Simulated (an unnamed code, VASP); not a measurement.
WS2: VASP beside the unnamed code

POSCAR

```
WS2
1.0
    0.0000000000      3.8549301499      3.8549301499
    3.8549301499      0.0000000000      3.8549301499
    3.8549301499      3.8549301499      0.0000000000
W S
2 4
Direct
    0.0000000000      0.0000000000      0.0000000000
    0.2500000000      0.2500000000      0.2500000000
    0.6250000000      0.6250000000      0.6250000000
    0.1250000000      0.6250000000      0.6250000000
    0.6250000000      0.6250000000      0.1250000000
    0.6250000000      0.1250000000      0.6250000000
```

Contents of INCAR.step1:

```
SYSTEM = WS2
PREC = Accurate ; ENCUT = 600
ISMEAR = 0 ; SIGMA = 0.1
LREAL = .False. ; LASPH = .True.
NELM = 60 ; GGA = PE
ALGO = Normal ; EDIFF = 1E-4
LWAVE = .True. ; LCHARG = .False.
```

File INCAR.step2:

```
SYSTEM = WS2
PREC = Accurate ; ENCUT = 600
EDIFF = 1E-6 ; ISMEAR = 0
SIGMA = 0.1 ; LREAL = .False.
LASPH = .True. ; NELM = 60
ALGO = Normal ; ISIF = 3
LWAVE = .False. ; LCHARG = .False.
METAGGA = R2SCAN ; LMIXTAU = .True.
IBRION = 2 ; NSW = 90
EDIFFG = -0.04 ; ISTART = 1
```

KPOINTS

```
Automatic mesh
0
Gamma
  4 4 4
  0 0 0
```

Input for the unnamed code:

```yaml
crystal:
  lattice:
    - [0.0, 3.8549301499, 3.8549301499]
    - [3.8549301499, 0.0, 3.8549301499]
    - [3.8549301499, 3.8549301499, 0.0]
  atoms:
    - { symbol: W, position: [0.0, 0.0, 0.0] }
    - { symbol: W, position: [0.25, 0.25, 0.25] }
    - { symbol: S, position: [0.625, 0.625, 0.625] }
    - { symbol: S, position: [0.125, 0.625, 0.625] }
    - { symbol: S, position: [0.625, 0.625, 0.125] }
    - { symbol: S, position: [0.625, 0.125, 0.625] }
basis:
  ecutwfc: 500
kpoints:
  mp_grid: { grid: [4, 4, 4] }
hamiltonian:
  xc: r2scan
scf:
  occupations: { method: gaussian, width: 0.1 }
  lower_state_search: "off"
output:
  forces: true
  stress: true
  eigenvalues: true
relax:
  adjacent_minimum: "off"
  f_tol: 0.04
  max_steps: 70
  cell: { stress_tol: 0.4 }
```

Alike in both runs: task relaxation of cell and atoms; functional r2SCAN; k mesh 4 × 4 × 4; occupations gaussian, width 0.1 eV; no spin polarisation.

|  | VASP | unnamed code |
| --- | --- | --- |
| version | VASP 6.6.1 | unnamed code |
| potentials or method | VASP PAW PBE potentials, release 64 (W_sv, S), cutoff 600 eV | scalar-relativistic, plane waves, PAW |
| valence electrons in the cell | 52 | 52 |

```csv
,VASP,unnamed code,unnamed code less VASP
"gap on the k mesh at the Fermi level, each at its own relaxed structure (eV)",none,none,-
relaxed volume (Å³/atom),14.65,14.62,-0.027
relaxed cell length with the largest relative difference (Å),4.991,4.988,-0.0030
```

VASP's potentials were made for PBE, not for r2SCAN. A gap of «none» marks a metal or a gap that the smearing closes.

Neither program's run includes spin-orbit coupling. Noted on VASP's run: the volume moved by over 15 %.

Cost of the runs:

|  | VASP | unnamed code |
| --- | --- | --- |
| wall time | not given | 18 s |
| run on | 1 core | 1 thread |
| processor | Intel Xeon 6975P-C | Intel Xeon 6975P-C (Granite Rapids) |
| launch command | `mpirun -np 1 vasp_std > vasp.out` | `dft run input.yaml --threads 1 --pin off --max-ram 2560MiB --backend cpu --events-out ev --progress --plain --runs-dir out` |

Each run was timed once on a shared host, so it is rough. The unnamed code's time covers its whole relaxation, of 6 steps. The unnamed code was a development build.
